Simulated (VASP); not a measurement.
**BaTiO3: single point with PBE**

The system is BaTiO3.

```
Ba Ti O
1.0
     3.98622    0.00000    0.00000
     0.00000    3.98622    0.00000
     0.00000    0.00000    4.19805
Ba Ti O
1 1 3
Direct
  0.00000 0.00000 0.98957
  0.50000 0.50000 0.47229
  0.00000 0.50000 0.52028
  0.50000 0.00000 0.52028
  0.50000 0.50000 0.04057
```

```
Program             : VASP 6.6.1
Task                : single point
Functional          : PBE
Potentials or basis : VASP PAW PBE potentials, release 64 (Ba_sv, Ti_sv, O)
Cutoff              : 520 eV
k mesh              : 7 × 7 × 7
Occupations         : fermi-dirac, width 0.05 eV
Spin                : no spin polarisation
```

```json
{
 "Pressure": "1.6 GPa",
 "Largest force": "0.083 eV/Å",
 "Band gap on the k mesh": "1.90 eV (least direct gap 2.35 eV)"
}
```

Forces on the atoms (eV/Å):
```
Ba   0.000  0.000  0.047
Ti   0.000  0.000  0.083
O    0.000  0.000 -0.025
O    0.000  0.000 -0.025
O    0.000  0.000 -0.081
```

Stress tensor (GPa, compression positive):
```
1.56 0.00 0.00
0.00 1.56 0.00
0.00 0.00 1.67
```

Levels at points of the mesh, in eV from the valence-band top:
| k point | band 16 | band 17 | band 18 | band 19 | band 20 | band 21 | band 22 | band 23 | band 24 | band 25 |
| --- | --- | --- | --- | --- | --- | --- | --- | --- | --- | --- |
| (0.00, 0.00, 0.00) | -1.63 | -1.22 | -0.82 | -0.46 | -0.46 | 1.90 | 2.54 | 2.54 | 4.11 | 4.32 |

Wall time 2.7 min on 1 thread of Intel Xeon 8259CL (shared host), peak memory 0.22 GiB.

Caveat: spin-orbit coupling is left out, which moves the levels of the heavy elements. A hybrid or GW would open this gap; PBE tends to underestimate it.
